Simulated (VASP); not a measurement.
# Si2Bi in VASP: a series of runs, part 2 of 2

VASP 6.6.1. The steps go on from the part before.

## Step 3: Single point, PBE

INCAR

```
SYSTEM = Si2Bi
PREC     = Accurate       ! precision mode
ENCUT    = 520            ! plane-wave cutoff, eV
EDIFF    = 1E-6           ! SCF threshold, eV
ISMEAR   = 0              ! smearing method
SIGMA    = 0.1            ! smearing width, eV
LREAL    = .False.        ! projectors in reciprocal space
LASPH    = .True.         ! aspherical terms in the spheres
NELM     = 60             ! most SCF steps
ALGO     = Fast           ! electronic algorithm
ISIF     = 2              ! what is computed and relaxed
LWAVE    = .False.        ! write WAVECAR
LCHARG   = .False.        ! write CHGCAR
GGA      = PE             ! functional
NBANDS   = 18             ! bands
```

KPOINTS

```
regular mesh
0
Gamma
  18 18 18
  0 0 0
```

POSCAR

```
Si2Bi
1.0
   -1.6888972579      1.6888972579      6.2981738386
    1.6888972579     -1.6888972579      6.2981738386
    1.6888972579      1.6888972579     -6.2981738386
Si Bi
2 1
Direct
    0.2719468467      0.2719468467      0.0000000000
    0.7280531533      0.7280531533      0.0000000000
    0.5000000000      0.5000000000      0.0000000000
```

Potentials or basis: VASP PAW PBE potentials, release 64 (Si, Bi_d).

Launch:

```bash
$ cat potpaw_PBE.64/Si/POTCAR potpaw_PBE.64/Bi_d/POTCAR > POTCAR
$ mpirun -np 1 vasp_std > vasp.out
```

OUTCAR:

```text
SYSTEM = Si2Bi
   PREC = Accurate
   ENCUT = 520
   EDIFF = 1E-6
   ISMEAR = 0
   LREAL = .False.
   LASPH = .True.
   NELM = 60
   ISIF = 2
   GGA = PE

 ion  position               nearest neighbor table
   1  0.272  0.272  0.000-   2 2.45   2 2.45   2 2.45   2 2.45   3 2.87
   2  0.728  0.728  0.000-   1 2.45   1 2.45   1 2.45   1 2.45   3 2.87
   3  0.500  0.500  0.000-   1 2.87   2 2.87

  LATTYP: Found a body centered tetragonal cell.
 ALAT       =     3.3777945158
 C/A-ratio  =     3.7291633989

  Lattice vectors:

 A1 = (  -1.6888972579,   1.6888972579,   6.2981738386)
 A2 = (   1.6888972579,  -1.6888972579,   6.2981738386)
 A3 = (   1.6888972579,   1.6888972579,  -6.2981738386)

Analysis of symmetry for initial positions (statically):
=====================================================================
 Subroutine PRICEL returns:
 Original cell was already a primitive cell.

 Routine SETGRP: Setting up the symmetry group for a
 body centered tetragonal supercell.

 Subroutine GETGRP returns: Found 16 space group operations
 (whereof 16 operations were pure point group operations)
 out of a pool of 16 trial point group operations.

The static configuration has the point symmetry D_4h.

Analysis of symmetry for dynamics (positions and initial velocities):
=====================================================================
 Subroutine PRICEL returns:
 Original cell was already a primitive cell.

 Routine SETGRP: Setting up the symmetry group for a
 body centered tetragonal supercell.

 Subroutine GETGRP returns: Found 16 space group operations
 (whereof 16 operations were pure point group operations)
 out of a pool of 16 trial point group operations.

The dynamic configuration has the point symmetry D_4h.

 Subroutine INISYM returns: Found 16 space group operations
 (whereof 16 operations are pure point group operations),
 and found     1 'primitive' translations

----------------------------------------------------------------------------------------

                                     Primitive cell

  volume of cell :      71.8590

  direct lattice vectors                    reciprocal lattice vectors
    -1.688897258  1.688897258  6.298173839     0.000000000  0.296051165  0.079388091
     1.688897258 -1.688897258  6.298173839     0.296051165  0.000000000  0.079388091
     1.688897258  1.688897258 -6.298173839     0.296051165  0.296051165  0.000000000

  length of vectors
     6.735854927  6.735854927  6.735854927     0.306510621  0.306510621  0.418679572

  position of ions in fractional coordinates (direct lattice)
     0.271946847  0.271946847  0.000000000
     0.728053153  0.728053153  0.000000000
     0.500000000  0.500000000  0.000000000

  ion indices of the primitive-cell ions
   primitive index   ion index
                 1           1
                 2           2
                 3           3

----------------------------------------------------------------------------------------

 KPOINTS: regular mesh

Automatic generation of k-mesh.
 Grid dimensions read from file:
 generate k-points for:   18   18   18

 Generating k-lattice:

  Cartesian coordinates                     Fractional coordinates (reciprocal lattice)
     0.000000000  0.016447287  0.004410450     0.055555556 -0.000000000  0.000000000
     0.016447287  0.000000000  0.004410450    -0.000000000  0.055555556  0.000000000
     0.016447287  0.016447287  0.000000000     0.000000000  0.000000000  0.055555556

  Length of vectors
     0.017028368  0.017028368  0.023259976

  Shift w.r.t. Gamma in fractional coordinates (k-lattice)
     0.000000000  0.000000000  0.000000000

 Subroutine IBZKPT returns following result:
 ===========================================

 Found    480 irreducible k-points:

 Following reciprocal coordinates:
            Coordinates               Weight
  0.000000  0.000000  0.000000      1.000000
  0.055556 -0.000000  0.000000      8.000000
  0.111111 -0.000000  0.000000      8.000000
  0.166667 -0.000000  0.000000      8.000000
  0.222222  0.000000  0.000000      8.000000
  0.277778 -0.000000  0.000000      8.000000
[... 16 lines left out ...]
 -0.277778  0.055556 -0.000000     16.000000
 -0.222222  0.055556 -0.000000     16.000000
 [... further k-points ...]
   k-points           NKPTS =    480   k-points in BZ     NKDIM =    480   number of bands    NBANDS=     18
   number of dos      NEDOS =    301   number of ions     NIONS =      3
   total plane-waves  NPLWV = 125000
   dimension x,y,z NGX =    50 NGY =   50 NGZ =   50
   dimension x,y,z NGXF=   100 NGYF=  100 NGZF=  100
   ions per type =               2   1
   NGX,Y,Z   is equivalent  to a cutoff of  12.34, 12.34, 12.34 a.u.
   NGXF,Y,Z  is equivalent  to a cutoff of  24.68, 24.68, 24.68 a.u.
 SYSTEM =  Si2Bi
   PREC   = accura    normal or accurate (medium, high low for compatibility)
   ISTART =      0    job   : 0-new  1-cont  2-samecut
   ICHARG =      2    charge: 1-file 2-atom 10-const
   ISPIN  =      1    spin polarized calculation?
   LNONCOLLINEAR =      F non collinear calculations
   LSORBIT =      F    spin-orbit coupling
   LASPH  =      T    aspherical Exc in radial PAW
   ENCUT  =  520.0 eV  38.22 Ry    6.18 a.u.  12.52 12.52 12.52*2*pi/ulx,y,z
   NELM   =     60;   NELMIN=  2; NELMDL= -5     # of ELM steps
   EDIFF  = 0.1E-05   stopping-criterion for ELM
   LREAL  =      F    real-space projection
   EDIFFG = 0.1E-04   stopping-criterion for IOM
   NSW    =      0    number of steps for IOM
   IBRION =     -1    ionic relax: 0-MD 1-quasi-New 2-CG
   NFREE  =      0    steps in history (QN), initial steepest desc. (CG)
   ISIF   =      2    stress and relaxation
   ISYM   =      2    0-nonsym 1-usesym 2-fastsym
   POTIM  = 0.5000    time-step for ionic-motion
   TEBEG  =    0.0;   TEEND  =   0.0 temperature during run
   PSTRESS=    0.0 pullay stress
   NELECT =      23.0000    total number of electrons
   NUPDOWN=      -1.0000    fix difference up-down
   EMIN   =  10.00;   EMAX   =-10.00  energy-range for DOS
   EFERMI =   0.00;   METHOD = LEGACY
   ISMEAR =     0;   SIGMA  =   0.10  broadening in eV -4-tet -1-fermi 0-gaus
   EFERMI_NEDOS =   21; number of points for ismear=-14 and -15
   IALGO  =     68    algorithm
   IMIX   =      4    mixing-type and parameters
     AMIX     =   0.40;   BMIX     =  1.00
     AMIX_MAG =   1.60;   BMIX_MAG =  1.00
  volume/ion in A,a.u.               =      23.95       161.64
  Fermi-wavevector in a.u.,A,eV,Ry     =   1.119843  2.116196 17.062359  1.254048
  Thomas-Fermi vector in A             =   2.256485
   LORBIT       =      0    0 simple, 1 ext, 2 COOP (PROOUT), +10 PAW based schemes
   GGA     = PE    functional components
   LHFCALC =     F    Hartree Fock is set to
   AEXX    =    0.0000 exact exchange contribution
   IVDW    =     0    specifies the selected vdW correction
   LEPSILON=     F    determine dielectric tensor
   LRPA    =     F    only Hartree local field effects (RPA)
 non-spin polarized calculation
 RMM-DIIS sequential band-by-band and
 Gauss-broadening in eV      SIGMA  =   0.10
  energy-cutoff  :      520.00
  volume of cell :       71.86
 maximum number of plane-waves:      1968
   NGX = 25   NGY = 25   NGZ = 25

 number of electron      23.0000004 magnetization

 Free energy of the ion-electron system (eV)
  ---------------------------------------------------
  ext. energy  EPLUGINS =         0.00000000
  ---------------------------------------------------
  free energy    TOTEN  =       -13.62323260 eV

  energy without entropy =      -13.61466615  energy(sigma->0) =      -13.61894937

 E-fermi :   6.5320     XC(G=0):  -9.7908

 val. band max:        6.5312738490   @ k =  -0.2222   0.5000   0.1667
 cond. band min:       6.5323831670   @ k =  -0.2778  -0.3333   0.1111
 fundamental gap:      0.0011093180
 Fermi energy:         6.5319683604

 k-point     1 :       0.0000    0.0000    0.0000
  band No.  band energies     occupation
      1     -16.3293      2.00000
      2     -16.2313      2.00000
      3     -16.1223      2.00000
      4     -16.1223      2.00000
      5     -16.1112      2.00000
      6      -6.1896      2.00000
[... 10 lines left out ...]
     17      12.8979      0.00000
     18      14.4425      0.00000
[... 466 lines left out ...]
      2     -16.1918      2.00000
      3     -16.1488      2.00000
      4     -16.1362      2.00000
      5     -16.1221      2.00000
      6      -5.5826      2.00000
[... 10 lines left out ...]
     17      12.9997      0.00000
     18      13.5438      0.00000

 [... further k-points ...]

------------------------ aborting loop because EDIFF is reached ----------------------------------------

  FORCE on cell =-STRESS in cart. coord.  units (eV):
  Direction    XX          YY          ZZ          XY          YZ          ZX
  --------------------------------------------------------------------------------------
  -------------------------------------------------------------------------------------
  Total       -0.0248236     -0.0248236     -0.0191124      0.0000000      0.0000000      0.0000000
  in kB       -0.5534703     -0.5534703     -0.4261322      0.0000000      0.0000000      0.0000000
  external PRESSURE =      -0.5110243 kB  Pullay stress =       0.0000000 kB

 VOLUME and BASIS-vectors are now :
 -----------------------------------------------------------------------------
  energy-cutoff  :      520.00
  volume of cell :       71.86
      direct lattice vectors                 reciprocal lattice vectors
    -1.688897258  1.688897258  6.298173839     0.000000000  0.296051165  0.079388091
     1.688897258 -1.688897258  6.298173839     0.296051165  0.000000000  0.079388091
     1.688897258  1.688897258 -6.298173839     0.296051165  0.296051165  0.000000000

 POSITION                                       TOTAL-FORCE (eV/Angst)
 -----------------------------------------------------------------------------------
      0.00000      0.00000      3.42554         0.000000      0.000000     -0.000548
      0.00000      0.00000      9.17081        -0.000000     -0.000000      0.000548
      0.00000      0.00000      6.29817         0.000000      0.000000     -0.000000
 -----------------------------------------------------------------------------------
    total drift:                               -0.000000      0.000000     -0.000000

  FREE ENERGIE OF THE ION-ELECTRON SYSTEM (eV)
  ---------------------------------------------------
  free  energy   TOTEN  =       -13.6232325997 eV

  energy  without entropy=      -13.6146661478  energy(sigma->0) =      -13.61894937
```

It took 27 min on 1 thread of Oxide Virtual Turin-like, shared host; peak memory 0.76 GiB.

What came out:

```yaml
Free_energy: -13.6232 eV
Pressure: -0.1 GPa
Band_gap_on_the_k_mesh: zero (an odd number of electrons rules out a gap without spin polarisation)
```

Caveat: spin-orbit coupling is left out, which moves the levels of the heavy elements; an odd number of electrons without spin polarisation forces a metal; a magnetic or distorted state may lie lower.

The gap in the log of VASP goes by the Fermi energy; the results here count the filled bands.